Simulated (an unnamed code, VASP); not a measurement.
## One calculation of Ti, two programs

The input INCAR:

```
PREC = Accurate ; ENCUT = 520
EDIFF = 1E-6 ; ISMEAR = -1
SIGMA = 0.1 ; LREAL = F
LASPH = T ; NELM = 100
ALGO = Normal ; ISIF = 2
LWAVE = F ; LCHARG = T
GGA = PS ; LELF = T
LVHAR = T ; NBANDS = 19
```

KPOINTS

```
regular mesh
0
Gamma
  16 16 8
```

File POSCAR:

```
Ti
1.0
   -1.9257734616      1.5800588176      1.4098508509
    1.5800588176     -1.9257734616      1.4098508509
    3.5027326240      3.5027326240     -2.0430278544
Ti
2
Direct
    0.9584060301      0.0415939699      0.0000000000
    0.7915939699      0.2084060301      0.5000000000
```

Input for the unnamed code:

```yaml
crystal:
  lattice:
    - [-1.9257734616, 1.5800588176, 1.4098508509]
    - [1.5800588176, -1.9257734616, 1.4098508509]
    - [3.502732624, 3.502732624, -2.0430278544]
  atoms:
    - { symbol: Ti, position: [0.9584060301, 0.0415939699, 0.0] }
    - { symbol: Ti, position: [0.7915939699, 0.2084060301, 0.5] }
hamiltonian:
  xc: pbesol
  pseudopotentials:
    kind: paw
    paw:
      Ti: "pseudopotentials/Ti.paw"
basis:
  ecutwfc: 420
  fft_grid_basis: typed
kpoints:
  mp_grid: { grid: [16, 16, 8], shift: [0, 0, 0] }
magnetization:
  spin_polarized: false
scf:
  occupations: { method: fermi_dirac, width: 0.1 }
  lower_state_search: "off"
output:
  stress: true
```

Alike in both runs: task single point; functional PBEsol; k mesh 16 × 16 × 8; occupations fermi-dirac, width 0.1 eV; no spin polarisation.

|  | VASP | unnamed code |
| --- | --- | --- |
| version | VASP 6.6.1 | unnamed code |
| potentials or method | VASP PAW PBE potentials, release 64 (Ti_sv) | plane waves (420 eV) with PAW, scalar-relativistic |
| plane-wave cutoff (eV) | 520 | 420 |
| valence electrons in the cell | 24 | 24 |

```tsv
	VASP	unnamed code	unnamed code less VASP
pressure (GPa)	4.9	5.2	+0.31
traceless stress, the component that is largest in VASP (GPa)	0.06	0.06	-0.004
```

VASP's potentials were made for PBE, not for PBEsol, and the unnamed code warns of the same on its side.

Time and hardware:

- unnamed code: 8.8 s of wall time on 2 threads of an Arm Neoverse V2, started by `dft run input.yaml --threads 2 --pin off --max-ram 5120MiB --backend cpu --events-out ev --progress --plain --runs-dir out`.

Each time is that of a single run on a host shared with other jobs, which can slow it. A time includes anything else that the run computed. The unnamed code was a development build.
